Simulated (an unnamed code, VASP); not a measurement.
## CeO2: VASP beside the unnamed code

Contents of INCAR:

```
PREC = Accurate
ENCUT = 520
EDIFF = 1E-7
ISMEAR = 0
SIGMA = 0.02
LREAL = False
LASPH = True
NELM = 100
ALGO = Normal
ISIF = 2
LWAVE = False
LCHARG = False
GGA = PE
NBANDS = 19
```

KPOINTS

```
Automatic mesh
0
Gamma
  8 8 8
```

The input POSCAR:

```
CeO2
1.0
    0.0000000000      2.7045450641      2.7045450641
    2.7045450641      0.0000000000      2.7045450641
    2.7045450641      2.7045450641      0.0000000000
Ce O
1 2
Direct
    0.0000000000      0.0000000000      0.0000000000
    0.2500000000      0.2500000000      0.2500000000
    0.7500000000      0.7500000000      0.7500000000
```

Input for the unnamed code:

```yaml
crystal:
  lattice:
    - [0.0, 2.7045450641, 2.7045450641]
    - [2.7045450641, 0.0, 2.7045450641]
    - [2.7045450641, 2.7045450641, 0.0]
  atoms:
    - { symbol: Ce, position: [0.0, 0.0, 0.0] }
    - { symbol: O, position: [0.25, 0.25, 0.25] }
    - { symbol: O, position: [0.75, 0.75, 0.75] }
basis: {}
kpoints:
  mp_grid: { grid: [8, 8, 8] }
hamiltonian:
  xc: pbe
  pseudopotentials: { kind: all_electron, lapw: {} }
scf:
  occupations: { method: gaussian, width: 0.02 }
output:
  forces: true
  stress: true
  eigenvalues: true
```

Alike in both runs: task single point; functional PBE; k mesh 8 × 8 × 8; occupations gaussian, width 0.02 eV; no spin polarisation.

```csv
,VASP,unnamed code
version,VASP 6.6.1,unnamed code
potentials or method,"VASP PAW PBE potentials, release 64 (Ce, O), cutoff 520 eV","scalar-relativistic, all-electron LAPW"
```

VASP gave:

- gap on the k mesh at the Fermi level (eV): 1.95
- least direct gap on the mesh (eV): 2.06
- pressure (GPa): 5.6

Which values does the unnamed code return?

gap on the k mesh at the Fermi level (eV): 2.01; least direct gap on the mesh (eV): 2.12; pressure (GPa): 5.7.

The unnamed code ran all-electron here, and VASP with PAW potentials.

Spin-orbit coupling is off throughout.

Time and hardware:

|  | VASP | unnamed code |
| --- | --- | --- |
| wall time | not given | 31 s |
| run on | 1 core | 1 thread |
| processor | Intel Xeon Platinum 8375C (Ice Lake) | AMD EPYC 7R43 (Zen 3) |
| launch command | `mpirun -np 1 vasp_std > vasp.out` | `dft run input.yaml --threads 1 --pin off --max-ram 3072MiB --backend cpu --events-out ev --progress --plain --runs-dir out` |

Each run was timed once on a shared host, so it is rough. A run may also have computed things that aren't shown. The unnamed code was a development build. These times show the scale of the cost.
